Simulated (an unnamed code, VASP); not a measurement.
**SnGe2Se3: VASP beside the unnamed code**

```
Sn Ge Se
1.0
     4.09186    0.00000    0.00000
    -2.04593    3.54366    0.00000
     0.00000    0.00000   10.07199
Sn Ge Se
1 2 3
Direct
  0.00000 0.00000 0.00000
  0.33333 0.66667 0.65838
  0.66667 0.33333 0.34162
  0.00000 0.00000 0.50000
  0.33333 0.66667 0.18290
  0.66667 0.33333 0.81710
```

Alike in both runs: functional PBE; k mesh 12 × 12 × 4; occupations gaussian, width 0.01 eV; no spin polarisation.

The unnamed code relaxed the structure, and its values are those at the end. VASP's run is a single point on that final structure, the one shown.

|  | VASP | unnamed code |
| --- | --- | --- |
| version | VASP 6.6.1 | unnamed code |
| potentials or method | VASP PAW PBE potentials, release 64 (Sn_d, Ge_d, Se) | scalar-relativistic, plane waves, PAW |
| plane-wave cutoff (eV) | 520 | 420 |
| valence electrons in the cell | 60 | 90 |

```csv
,VASP,unnamed code,unnamed code less VASP
gap on the k mesh at the Fermi level (eV),0.20,0.20,-0.002
least direct gap on the mesh (eV),0.23,0.23,-0.002
pressure (GPa),0.0,0.0,+0.01
```

VASP's potentials hold 60 valence electrons a cell and the unnamed code's 90, so a difference there can come from the potentials and not from the codes.

How long it took:

|  | VASP | unnamed code |
| --- | --- | --- |
| wall time | not given | 60 s |
| run on | 1 core | 1 thread |
| processor | Intel Xeon Platinum 8259CL (Skylake/Cascade Lake) | Intel Xeon 6975P-C (Granite Rapids) |
| launch command | `mpirun -np 1 vasp_std > vasp.out` | `dft run input.yaml --threads 1 --pin off --max-ram 2560MiB --backend cpu --events-out ev --progress --plain --runs-dir out` |

Each run was timed once on a shared host, so it is rough. The unnamed code's time covers its whole relaxation, of 4 steps. The unnamed code was a development build.
